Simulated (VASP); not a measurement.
# BN in VASP: single point with PBE+D3(BJ)

Aim: the single point of BN with PBE+D3(BJ).

Everything below comes from runs of VASP 6.6.1. Logs are shortened: lines on timing, memory, paths and dates and some standing lists are left out, and cuts for length are marked.

## (1) The cell of the first run

The cell holds a slab with vacuum, 4 atoms: a = 2.508 Å, b = 2.508 Å, c = 17.500 Å, α = 90.00°, β = 90.00°, γ = 120.00°.

## (2) Single point, PBE+D3(BJ)

INCAR

```
SYSTEM = BN
PREC     = Accurate       ! precision mode
ENCUT    = 520            ! plane-wave cutoff, eV
EDIFF    = 1E-6           ! SCF threshold, eV
ISMEAR   = 0              ! smearing method
SIGMA    = 0.05           ! smearing width, eV
LREAL    = .False.        ! projectors in reciprocal space
LASPH    = .True.         ! aspherical terms in the spheres
NELM     = 120            ! most SCF steps
ALGO     = Normal         ! electronic algorithm
ISIF     = 2              ! what is computed and relaxed
LWAVE    = .False.        ! write WAVECAR
LCHARG   = .False.        ! write CHGCAR
LDIPOL   = .True.       
IDIPOL   = 3            
DIPOL    = 0.5 0.5 0.352
GGA      = PE             ! functional
IVDW     = 12             ! dispersion correction
NBANDS   = 16             ! bands
GGA_COMPAT= .False.      
NELMDL   = -8
```

KPOINTS

```
Automatic mesh
0
Gamma
  12 12 1
  0 0 0
```

POSCAR

```
BN
1.0
    2.5081782805      0.0000000000      0.0000000000
   -1.2540891402      2.1721461081      0.0000000000
    0.0000000000      0.0000000000     17.5000000000
B N
2 2
Direct
    0.3333333333      0.6666666667      0.2571428571
    0.3333333333      0.6666666667      0.4474285714
    0.6666666667      0.3333333333      0.2571428571
    0.0000000000      1.0000000000      0.4474285714
```

Potentials or basis: VASP PAW PBE potentials, release 64 (B, N).

The run is started by

```
$ cat potpaw_PBE.64/B/POTCAR potpaw_PBE.64/N/POTCAR > POTCAR
$ mpirun -np 1 vasp_std > vasp.out
```

OUTCAR:

```text
SYSTEM = BN
   PREC = Accurate
   ENCUT = 520
   EDIFF = 1E-6
   ISMEAR = 0
   LREAL = .False.
   LASPH = .True.
   NELM = 120
   ISIF = 2
   GGA = PE
   IVDW = 12
   NELMDL = -8
 IVDW          = 12

 ion  position               nearest neighbor table
   1  0.333  0.667  0.257-   3 1.45   3 1.45   3 1.45
   2  0.333  0.667  0.447-   4 1.45   4 1.45   4 1.45
   3  0.667  0.333  0.257-   1 1.45   1 1.45   1 1.45
   4  0.000  0.000  0.447-   2 1.45   2 1.45   2 1.45

  LATTYP: Found a hexagonal cell.
 ALAT       =     2.5081782805
 C/A-ratio  =     6.9771754807

  Lattice vectors:

 A1 = (   2.5081782805,   0.0000000000,   0.0000000000)
 A2 = (  -1.2540891402,   2.1721461081,   0.0000000000)
 A3 = (   0.0000000000,   0.0000000000,  17.5000000000)

Analysis of symmetry for initial positions (statically):
=====================================================================
 Subroutine PRICEL returns:
 Original cell was already a primitive cell.

 Routine SETGRP: Setting up the symmetry group for a
 hexagonal supercell.

 Subroutine GETGRP returns: Found 12 space group operations
 (whereof  6 operations were pure point group operations)
 out of a pool of 24 trial point group operations.

The static configuration has the point symmetry C_3v.
 The point group associated with its full space group is D_3d.

Analysis of symmetry for dynamics (positions and initial velocities):
=====================================================================
 Subroutine PRICEL returns:
 Original cell was already a primitive cell.

 Routine SETGRP: Setting up the symmetry group for a
 hexagonal supercell.

 Subroutine GETGRP returns: Found 12 space group operations
 (whereof  6 operations were pure point group operations)
 out of a pool of 24 trial point group operations.

The dynamic configuration has the point symmetry C_3v.
 The point group associated with its full space group is D_3d.

 Subroutine INISYM returns: Found 12 space group operations
 (whereof  6 operations are pure point group operations),
 and found     1 'primitive' translations

----------------------------------------------------------------------------------------

                                     Primitive cell

  volume of cell :      95.3423

  direct lattice vectors                    reciprocal lattice vectors
     2.508178281  0.000000000  0.000000000     0.398695742  0.230187094  0.000000000
    -1.254089140  2.172146108  0.000000000     0.000000000  0.460374188  0.000000000
[... 93 lines left out ...]
   PSTRESS=    0.0 pullay stress
   NELECT =      16.0000    total number of electrons
   NUPDOWN=      -1.0000    fix difference up-down
   EMIN   =  10.00;   EMAX   =-10.00  energy-range for DOS
   EFERMI =   0.00;   METHOD = LEGACY
   ISMEAR =     0;   SIGMA  =   0.05  broadening in eV -4-tet -1-fermi 0-gaus
   EFERMI_NEDOS =   21; number of points for ismear=-14 and -15
   IALGO  =     38    algorithm
   IMIX   =      4    mixing-type and parameters
     AMIX     =   0.40;   BMIX     =  1.00
     AMIX_MAG =   1.60;   BMIX_MAG =  1.00
  volume/ion in A,a.u.               =      23.84       160.85
  Fermi-wavevector in a.u.,A,eV,Ry     =   0.902997  1.706417 11.094240  0.815404
  Thomas-Fermi vector in A             =   2.026269
   LORBIT       =      0    0 simple, 1 ext, 2 COOP (PROOUT), +10 PAW based schemes
   GGA     = PE    functional components
   LHFCALC =     F    Hartree Fock is set to
   AEXX    =    0.0000 exact exchange contribution
   IVDW    =    12    specifies the selected vdW correction
   LEPSILON=     F    determine dielectric tensor
   LRPA    =     F    only Hartree local field effects (RPA)
 non-spin polarized calculation
 Gauss-broadening in eV      SIGMA  =   0.05
  energy-cutoff  :      520.00
  volume of cell :       95.34
 maximum number of plane-waves:      2588
 NGX is ok and might be reduce to    20
   NGX =  9   NGY =  9   NGZ = 65

 dipolmoment           0.000000      0.000000      0.000185 electrons x Angstroem

 number of electron      16.0000000 magnetization

 dipolmoment           0.000000      0.000000     -0.000001 electrons x Angstroem

 Free energy of the ion-electron system (eV)
  ---------------------------------------------------
  ext. energy  EPLUGINS =         0.00000000
  ---------------------------------------------------
  free energy    TOTEN  =       -35.17550651 eV

  energy without entropy =      -35.17550651  energy(sigma->0) =      -35.17550651

 E-fermi :  -2.4874     XC(G=0):  -4.3050

 val. band max:       -2.7678015447   @ k =   0.3333   0.3333   0.0000
 cond. band min:       1.3487394870   @ k =   0.3333   0.3333   0.0000
 fundamental gap:      4.1165410317
 Fermi energy:        -2.4873640290

 k-point     1 :       0.0000    0.0000    0.0000
  band No.  band energies     occupation
      1     -20.4705      2.00000
      2     -20.3276      2.00000
      3      -8.4855      2.00000
      4      -7.4596      2.00000
      5      -4.1016      2.00000
      6      -4.1016      2.00000
[... 338 lines left out ...]
      3     -10.6390      2.00000
      4     -10.6390      2.00000
      5      -9.9876      2.00000
      6      -9.8507      2.00000
[... 8 lines left out ...]
     15      11.9182      0.00000
     16      11.9182      0.00000

------------------------ aborting loop because EDIFF is reached ----------------------------------------

 vacuum level on the upper side and lower side of the slab       (xc-potential included)        -0.136        -0.138

 Edisp (eV)   -0.42431

 E8    (eV) :    -0.1307

  FORCE on cell =-STRESS in cart. coord.  units (eV):
  Direction    XX          YY          ZZ          XY          YZ          ZX
  --------------------------------------------------------------------------------------
  -------------------------------------------------------------------------------------
  Total      -0.04372    -0.04372     0.00545    -0.00000     0.00000     0.00000
  in kB      -0.73472    -0.73472     0.09165    -0.00000     0.00000     0.00000
  external pressure =       -0.46 kB  Pullay stress =        0.00 kB

 VOLUME and BASIS-vectors are now :
 -----------------------------------------------------------------------------
  energy-cutoff  :      520.00
  volume of cell :       95.34
      direct lattice vectors                 reciprocal lattice vectors
     2.508178281  0.000000000  0.000000000     0.398695742  0.230187094  0.000000000
    -1.254089140  2.172146108  0.000000000     0.000000000  0.460374188  0.000000000
     0.000000000  0.000000000 17.500000000     0.000000000  0.000000000  0.057142857

 POSITION                                       TOTAL-FORCE (eV/Angst)
 -----------------------------------------------------------------------------------
     -0.00000      1.44810      4.50000         0.000000      0.000000      0.006643
     -0.00000      1.44810      7.83000        -0.000000     -0.000000     -0.006643
      1.25409      0.72405      4.50000        -0.000000      0.000000     -0.020316
      0.00000      0.00000      7.83000         0.000000     -0.000000      0.020316
 -----------------------------------------------------------------------------------
    total drift:                                0.000000     -0.000000     -0.000032

  FREE ENERGIE OF THE ION-ELECTRON SYSTEM (eV)
  ---------------------------------------------------
  free  energy   TOTEN  =       -35.5998178147 eV

  energy  without entropy=      -35.5998178147  energy(sigma->0) =      -35.59981781

 vacuum level on the upper side and lower side of the slab         2.985         2.984
```

OSZICAR:

```text
N       E                     dE             d eps       ncg     rms          rms(c)
DAV:   1     0.962356389347E+02    0.96236E+02   -0.66957E+03   616   0.808E+02
DAV:   2    -0.283357636632E+02   -0.12457E+03   -0.11265E+03   816   0.205E+02
DAV:   3    -0.386572815059E+02   -0.10322E+02   -0.95599E+01   840   0.629E+01
[... 15 lines left out ...]
DAV:  19    -0.351754349420E+02   -0.11902E-03   -0.54707E-06   696   0.140E-02    0.278E-03
DAV:  20    -0.351754893055E+02   -0.54364E-04   -0.34609E-06   696   0.805E-03    0.170E-03
DAV:  21    -0.351755038506E+02   -0.14545E-04   -0.47579E-07   592   0.376E-03    0.346E-04
DAV:  22    -0.351755057746E+02   -0.19240E-05   -0.77736E-08   568   0.161E-03    0.448E-04
DAV:  23    -0.351755065080E+02   -0.73343E-06   -0.25727E-08   536   0.867E-04
   1 F= -.35599818E+02 E0= -.35599818E+02  d E =-.170590E-16
```

Wall time 76 s (1 thread of Intel Xeon 8481C, shared host); peak memory 0.23 GiB.

Results:

| Item | Value |
| --- | --- |
| Free energy | -35.5998 eV |
| Largest force | 0.020 eV/Å |
| Band gap on the k mesh | 4.12 eV |
| Dispersion energy per atom | -0.106 eV |

Forces on the atoms (eV/Å):
```
B    0.000  0.000  0.007
B    0.000  0.000 -0.007
N    0.000  0.000 -0.020
N    0.000  0.000  0.020
```
